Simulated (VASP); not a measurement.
Write the native input for VASP 6.6.1 that does the following.

```yaml
Task: single point
Functional: PBE
Dispersion: D3(BJ)
Potentials_or_basis: VASP PAW PBE potentials, release 64 (C, N)
Cutoff: 520 eV
k_mesh: 2 × 2 × 1
Occupations: fermi-dirac, width 0.02 eV
Spin: collinear spin, ferromagnetic start
Starting_moments: "[0.0, 0.0, 0.0, 0.0, 0.0, 0.0, 0.0, 0.0, 0.0, 0.0, 0.0, 0.0, 0.0, 0.0, 0.0, 0.0, 0.0, 0.0, 1.0] μB"
Dipole_correction: no
Further_INCAR_settings: LREAL = Auto; ALGO = Normal; EDIFF = 1e-06; NBANDS = 58
```

The structure of C18N lies in POSCAR:

```
C18N
1.0
    7.3980000000      0.0000000000      0.0000000000
   -3.6990000000      6.4068560000      0.0000000000
    0.0000000000      0.0000000000     12.0000000000
C N
18 1
Direct
   -0.0081747252     -0.0069144679      0.0901500000
    0.2039751306      0.0984882445      0.0765250000
   -0.0121062352      0.3300995059      0.0951666667
    0.2173008604      0.4354397851      0.0795333333
    0.0139452718      0.6667388810      0.0804916667
    0.2333341468      0.7807261471      0.0807750000
    0.3219228634     -0.0011394044      0.0636000000
    0.5444218878      0.1160943839      0.0781666667
    0.3210331850      0.3273056239      0.0699583333
    0.5534132476      0.4388892149      0.0641666667
    0.3410874022      0.6644132473      0.0804500000
    0.5573312599      0.7792745771      0.0828666667
    0.6530330678     -0.0027470572      0.1165166667
    0.8836515664      0.1083682855      0.1170083333
    0.6611726075      0.3320505409      0.0741833333
    0.8913232385      0.4460690236      0.0847416667
    0.6636445725      0.6675973364      0.0711750000
    0.8939543263      0.7704715074      0.0834416667
    0.7542214152      0.0531305839      0.2178916667
```

These files were run (other wordings do the same):

INCAR

```
SYSTEM = C18N
ALGO = Normal ; EDIFF = 1E-6
ENCUT = 520 ; GGA = PE
ISIF = 2 ; ISMEAR = -1
ISPIN = 2 ; IVDW = 12
LASPH = .TRUE. ; LCHARG = .FALSE.
LORBIT = 11 ; LREAL = Auto
LWAVE = .FALSE. ; MAGMOM = 0 0 0 0 0 0 0 0 0 0 0 0 0 0 0 0 0 0 1
NBANDS = 58 ; NELM = 150
PREC = Accurate ; SIGMA = 0.02
```

KPOINTS

```
k-points
0
G
  2 2 1
  0 0 0
```

Potentials or basis: VASP PAW PBE potentials, release 64 (C, N).

Command:

```sh
$ cat potpaw_PBE.64/C/POTCAR potpaw_PBE.64/N/POTCAR > POTCAR
$ mpirun -np 1 vasp_std > vasp.out
```

Results of the run:

```yaml
Largest_force: 4.086 eV/Å
Net_moment: 0.50 μB per cell
Site_moments: C +0.01, +0.00, -0.00, +0.02, -0.01 (each value once); N +0.30 μB
Valence_electrons_inside_the_program's_atomic_spheres: C 2.66, 2.68, 2.63, 2.62, 2.65, 2.60, 2.67, 2.64, 2.58, 2.59 (each value once); N 3.73
Dispersion_energy_per_atom: -0.089 eV
```

Caveat: the k points lie up to 0.49 Å⁻¹ apart; the atoms stand as in a frame of molecular dynamics; there is no dipole correction, which matters where the two faces differ.

Run time: 16 min on 1 thread of AMD EPYC (Zen 3) (shared host), peak memory 0.83 GiB.
